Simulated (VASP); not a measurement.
# PtSe2 (P-3m1) in VASP: notebook

The runs below take PtSe2 through single point, with PBEsol+D3(BJ).

Everything below comes from runs of VASP 6.6.1. Logs are shortened: lines on timing, memory, paths and dates and some standing lists are left out, and cuts for length are marked.

## Step 1: The cell of the first run

The structure is trigonal, space group P-3m1 (No. 164). Conventional cell: a = 3.644 Å, b = 3.644 Å, c = 4.873 Å, α = 90.00°, β = 90.00°, γ = 120.00°. Pt (site symmetry -3m) has 6 Se at 2.43 Å within 3.2 Å. Within 3.3 Å of Se (site symmetry 3m) lie 3 Pt at 2.43 Å and 6 Se at 3.22 Å.

## Step 2: Single point, PBEsol+D3(BJ)

File INCAR:

```
SYSTEM = PtSe2
PREC = Accurate
ENCUT = 500
EDIFF = 1E-6
ISMEAR = 0
SIGMA = 0.15
LREAL = .FALSE.
LASPH = .TRUE.
NELM = 120
ALGO = Normal
ISIF = 2
LWAVE = .FALSE.
LCHARG = .FALSE.
GGA = PS
IVDW = 12
NBANDS = 18
GGA_COMPAT = .FALSE.
```

File KPOINTS:

```
Automatic mesh
0
G
  12 12 8
  0 0 0
```

File POSCAR:

```
PtSe2
1.0
    3.6441837788      0.0000000000      0.0000000000
   -1.8220918894      3.1559557285      0.0000000000
    0.0000000000      0.0000000000      4.8733669673
Pt Se
1 2
Direct
    0.0000000000      0.0000000000      0.0000000000
    0.3333333333      0.6666666667      0.2505513549
    0.6666666667      0.3333333333      0.7494486451
```

Potentials or basis: VASP PAW PBE potentials, release 64 (Pt, Se).

On the command line:

```
$ cat potpaw_PBE.64/Pt/POTCAR potpaw_PBE.64/Se/POTCAR > POTCAR
$ mpirun -np 1 vasp_std > vasp.out
```

OUTCAR:

```text
SYSTEM = PtSe2
   PREC = Accurate
   ENCUT = 500
   EDIFF = 1E-6
   ISMEAR = 0
   LREAL = .FALSE.
   LASPH = .TRUE.
   NELM = 120
   ISIF = 2
   GGA = PS
   IVDW = 12
 IVDW          = 12

 ion  position               nearest neighbor table
   1  0.000  0.000  0.000-   2 2.43   3 2.43   3 2.43   2 2.43   3 2.43   2 2.43
   2  0.333  0.667  0.251-   1 2.43   1 2.43   1 2.43
   3  0.667  0.333  0.749-   1 2.43   1 2.43   1 2.43

  LATTYP: Found a hexagonal cell.
 ALAT       =     3.6441837788
 C/A-ratio  =     1.3373000000

  Lattice vectors:

 A1 = (   3.6441837788,   0.0000000000,   0.0000000000)
 A2 = (  -1.8220918894,   3.1559557285,   0.0000000000)
 A3 = (   0.0000000000,   0.0000000000,   4.8733669673)

Analysis of symmetry for initial positions (statically):
=====================================================================
 Subroutine PRICEL returns:
 Original cell was already a primitive cell.

 Routine SETGRP: Setting up the symmetry group for a
 hexagonal supercell.

 Subroutine GETGRP returns: Found 12 space group operations
 (whereof 12 operations were pure point group operations)
 out of a pool of 24 trial point group operations.

The static configuration has the point symmetry D_3d.

Analysis of symmetry for dynamics (positions and initial velocities):
=====================================================================
 Subroutine PRICEL returns:
 Original cell was already a primitive cell.

 Routine SETGRP: Setting up the symmetry group for a
 hexagonal supercell.

 Subroutine GETGRP returns: Found 12 space group operations
 (whereof 12 operations were pure point group operations)
 out of a pool of 24 trial point group operations.

The dynamic configuration has the point symmetry D_3d.

 Subroutine INISYM returns: Found 12 space group operations
 (whereof 12 operations are pure point group operations),
 and found     1 'primitive' translations

----------------------------------------------------------------------------------------

                                     Primitive cell

  volume of cell :      56.0480

  direct lattice vectors                    reciprocal lattice vectors
     3.644183779  0.000000000  0.000000000     0.274409871  0.158430613  0.000000000
    -1.822091889  3.155955728  0.000000000     0.000000000  0.316861226  0.000000000
     0.000000000  0.000000000  4.873366967     0.000000000  0.000000000  0.205196942

  length of vectors
     3.644183779  3.644183779  4.873366967     0.316861226  0.316861226  0.205196942

  position of ions in fractional coordinates (direct lattice)
     0.000000000  0.000000000  0.000000000
     0.333333333  0.666666667  0.250551355
     0.666666667  0.333333333  0.749448645

  ion indices of the primitive-cell ions
   primitive index   ion index
                 1           1
                 2           2
                 3           3

----------------------------------------------------------------------------------------

 KPOINTS: Automatic mesh

Automatic generation of k-mesh.
 Grid dimensions read from file:
 generate k-points for:   12   12    8

 Generating k-lattice:

  Cartesian coordinates                     Fractional coordinates (reciprocal lattice)
     0.022867489  0.013202551  0.000000000     0.083333333  0.000000000  0.000000000
     0.000000000  0.026405102  0.000000000     0.000000000  0.083333333  0.000000000
     0.000000000  0.000000000  0.025649618     0.000000000  0.000000000  0.125000000

  Length of vectors
     0.026405102  0.026405102  0.025649618

  Shift w.r.t. Gamma in fractional coordinates (k-lattice)
     0.000000000  0.000000000  0.000000000

 Subroutine IBZKPT returns following result:
 ===========================================

 Found    131 irreducible k-points:

 Following reciprocal coordinates:
            Coordinates               Weight
  0.000000  0.000000  0.000000      1.000000
  0.083333  0.000000  0.000000      6.000000
  0.166667  0.000000  0.000000      6.000000
  0.250000  0.000000  0.000000      6.000000
  0.333333  0.000000  0.000000      6.000000
  0.416667  0.000000  0.000000      6.000000
[... 16 lines left out ...]
  0.166667  0.000000  0.125000      6.000000
  0.000000  0.166667  0.125000      6.000000
 [... further k-points ...]
   k-points           NKPTS =    131   k-points in BZ     NKDIM =    131   number of bands    NBANDS=     18
   number of dos      NEDOS =    301   number of ions     NIONS =      3
   total plane-waves  NPLWV =  28224
   dimension x,y,z NGX =    28 NGY =   28 NGZ =   36
   dimension x,y,z NGXF=    56 NGYF=   56 NGZF=   72
   ions per type =               1   2
   NGX,Y,Z   is equivalent  to a cutoff of  12.77, 12.77, 12.28 a.u.
   NGXF,Y,Z  is equivalent  to a cutoff of  25.55, 25.55, 24.56 a.u.
 SYSTEM =  PtSe2
   PREC   = accura    normal or accurate (medium, high low for compatibility)
   ISTART =      0    job   : 0-new  1-cont  2-samecut
   ICHARG =      2    charge: 1-file 2-atom 10-const
   ISPIN  =      1    spin polarized calculation?
   LNONCOLLINEAR =      F non collinear calculations
   LSORBIT =      F    spin-orbit coupling
   LASPH  =      T    aspherical Exc in radial PAW
   ENCUT  =  500.0 eV  36.75 Ry    6.06 a.u.   6.64  6.64  8.89*2*pi/ulx,y,z
   NELM   =    120;   NELMIN=  2; NELMDL= -5     # of ELM steps
   EDIFF  = 0.1E-05   stopping-criterion for ELM
   LREAL  =      F    real-space projection
   EDIFFG = 0.1E-04   stopping-criterion for IOM
   NSW    =      0    number of steps for IOM
   IBRION =     -1    ionic relax: 0-MD 1-quasi-New 2-CG
   NFREE  =      0    steps in history (QN), initial steepest desc. (CG)
   ISIF   =      2    stress and relaxation
   ISYM   =      2    0-nonsym 1-usesym 2-fastsym
   POTIM  = 0.5000    time-step for ionic-motion
   TEBEG  =    0.0;   TEEND  =   0.0 temperature during run
   PSTRESS=    0.0 pullay stress
   NELECT =      22.0000    total number of electrons
   NUPDOWN=      -1.0000    fix difference up-down
   EMIN   =  10.00;   EMAX   =-10.00  energy-range for DOS
   EFERMI =   0.00;   METHOD = LEGACY
   ISMEAR =     0;   SIGMA  =   0.15  broadening in eV -4-tet -1-fermi 0-gaus
   EFERMI_NEDOS =   21; number of points for ismear=-14 and -15
   IALGO  =     38    algorithm
   IMIX   =      4    mixing-type and parameters
     AMIX     =   0.40;   BMIX     =  1.00
     AMIX_MAG =   1.60;   BMIX_MAG =  1.00
  volume/ion in A,a.u.               =      18.68       126.08
  Fermi-wavevector in a.u.,A,eV,Ry     =   1.198659  2.265137 19.548623  1.436783
  Thomas-Fermi vector in A             =   2.334542
   LORBIT       =      0    0 simple, 1 ext, 2 COOP (PROOUT), +10 PAW based schemes
   GGA     = PS    functional components
   LHFCALC =     F    Hartree Fock is set to
   AEXX    =    0.0000 exact exchange contribution
   IVDW    =    12    specifies the selected vdW correction
   LEPSILON=     F    determine dielectric tensor
   LRPA    =     F    only Hartree local field effects (RPA)
 non-spin polarized calculation
 Gauss-broadening in eV      SIGMA  =   0.15
  energy-cutoff  :      500.00
  volume of cell :       56.05
 maximum number of plane-waves:      1452
 NGX is ok and might be reduce to    28

 number of electron      22.0000000 magnetization

 Free energy of the ion-electron system (eV)
  ---------------------------------------------------
  ext. energy  EPLUGINS =         0.00000000
  ---------------------------------------------------
  free energy    TOTEN  =       -15.66666777 eV

  energy without entropy =      -15.65887656  energy(sigma->0) =      -15.66277216

 E-fermi :   7.5859     XC(G=0): -11.2102

 val. band max:        7.5785229893   @ k =   0.0000   0.3333   0.2500
 cond. band min:       7.6093837390   @ k =  -0.0833   0.3333   0.2500
 fundamental gap:      0.0308607497
 Fermi energy:         7.5859205780

 k-point     1 :       0.0000    0.0000    0.0000
  band No.  band energies     occupation
      1      -8.9619      2.00000
      2      -5.5334      2.00000
      3      -0.3829      2.00000
      4       0.3297      2.00000
      5       0.3297      2.00000
      6       3.0474      2.00000
[... 10 lines left out ...]
     17      14.6817      0.00000
     18      19.4639      0.00000

 k-point     2 :       0.0833    0.0000    0.0000
  band No.  band energies     occupation
      1      -8.8729      2.00000
      2      -5.5871      2.00000
      3      -0.2828      2.00000
      4       0.3881      2.00000
      5       0.4039      2.00000
      6       2.9364      2.00000
[... 10 lines left out ...]
     17      14.9739      0.00000
     18      18.1805      0.00000

 k-point     3 :       0.1667    0.0000    0.0000
  band No.  band energies     occupation
      1      -8.6141      2.00000
      2      -5.7327      2.00000
      3       0.0024      2.00000
      4       0.5508      2.00000
      5       0.6137      2.00000
      6       2.5414      2.00000
[... 10 lines left out ...]
     17      15.6802      0.00000
     18      16.6134      0.00000

 k-point     4 :       0.2500    0.0000    0.0000
  band No.  band energies     occupation
      1      -8.2118      2.00000
      2      -5.9358      2.00000
      3       0.3905      2.00000
      4       0.7748      2.00000
      5       0.9135      2.00000
      6       1.8443      2.00000
[... 375 lines left out ...]
      4       0.3810      2.00000
      5       0.4977      2.00000
      6       2.9057      2.00000
[... 10 lines left out ...]
     17      15.2195      0.00000
     18      17.3824      0.00000

 k-point    23 :       0.1667    0.0000    0.1250
  band No.  band energies     occupation
      1      -8.5460      2.00000
      2      -5.8937      2.00000
      3       0.0845      2.00000
      4       0.5887      2.00000
      5       0.7153      2.00000
      6       2.6015      2.00000
[... 10 lines left out ...]
     17      15.1409      0.00000
     18      16.2465      0.00000

 k-point    24 :       0.0000    0.1667    0.1250
  band No.  band energies     occupation
      1      -8.5541      2.00000
      2      -5.8626      2.00000
      3      -0.0654      2.00000
      4       0.5241      2.00000
      5       0.8737      2.00000
      6       2.4260      2.00000
[... 10 lines left out ...]
     17      16.0901      0.00000
     18      16.2169      0.00000

 [... further k-points ...]

------------------------ aborting loop because EDIFF is reached ----------------------------------------

 Edisp (eV)   -1.39144

 E8    (eV) :    -0.9053

  FORCE on cell =-STRESS in cart. coord.  units (eV):
  Direction    XX          YY          ZZ          XY          YZ          ZX
  --------------------------------------------------------------------------------------
  -------------------------------------------------------------------------------------
  Total       4.45235     4.45235     2.42263     0.00000     0.00000     0.00000
  in kB     127.27397   127.27397    69.25280     0.00000     0.00000     0.00000
  external pressure =      107.93 kB  Pullay stress =        0.00 kB

 VOLUME and BASIS-vectors are now :
 -----------------------------------------------------------------------------
  energy-cutoff  :      500.00
  volume of cell :       56.05
      direct lattice vectors                 reciprocal lattice vectors
     3.644183779  0.000000000  0.000000000     0.274409871  0.158430613  0.000000000
    -1.822091889  3.155955728  0.000000000     0.000000000  0.316861226  0.000000000
     0.000000000  0.000000000  4.873366967     0.000000000  0.000000000  0.205196942

 POSITION                                       TOTAL-FORCE (eV/Angst)
 -----------------------------------------------------------------------------------
      0.00000      0.00000      0.00000         0.000000      0.000000      0.000000
     -0.00000      2.10397      1.22103         0.000000      0.000000      1.478472
      1.82209      1.05199      3.65234        -0.000000      0.000000     -1.478472
 -----------------------------------------------------------------------------------
    total drift:                                0.000000      0.000000     -0.000000

  FREE ENERGIE OF THE ION-ELECTRON SYSTEM (eV)
  ---------------------------------------------------
  free  energy   TOTEN  =       -17.0581086718 eV

  energy  without entropy=      -17.0503174665  energy(sigma->0) =      -17.05421307
```

Run time: 89 s. Hardware: 1 thread of Intel Xeon 8481C, shared host; peak memory 0.27 GiB.

What came out:

* Free energy: -17.0581 eV
* Pressure: 10.8 GPa
* Largest force: 1.478 eV/Å
* Band gap on the k mesh: zero (bands 11 and 12 overlap by 0.47 eV)
* Dispersion energy per atom: -0.464 eV

Forces on the atoms (eV/Å):
```
Pt   0.000  0.000  0.000
Se   0.000  0.000  1.478
Se   0.000  0.000 -1.478
```

Stress tensor (GPa, compression positive):
```
12.73  0.00  0.00
 0.00 12.73  0.00
 0.00  0.00  6.93
```

Levels at points of the mesh, in eV from the Fermi level:
```
           k point  band 8  band 9  band 10  band 11  band 12  band 13  band 14  band 15
(0.00, 0.00, 0.00)   -2.81   -1.22    -1.22     0.45     1.51     1.51     3.20     4.63
(0.50, 0.00, 0.00)   -4.05   -3.97    -3.86    -3.20     0.64     2.65     4.90     5.77
(0.00, 0.00, 0.50)   -3.30   -1.73    -1.73    -1.66     2.57     2.57     4.64     6.55
(0.50, 0.00, 0.50)   -3.95   -3.60    -3.24    -1.46     0.97     1.71     4.46     4.87
```

Caveat: the stress differs along the axes, from 7 to 13 GPa; the PAW data sets were made with another functional, which shifts forces and pressure a little; spin-orbit coupling is left out, which moves the levels of the heavy elements.

[end of part 1 of 2]

The gap in the log of VASP goes by the Fermi energy; the results here count the filled bands.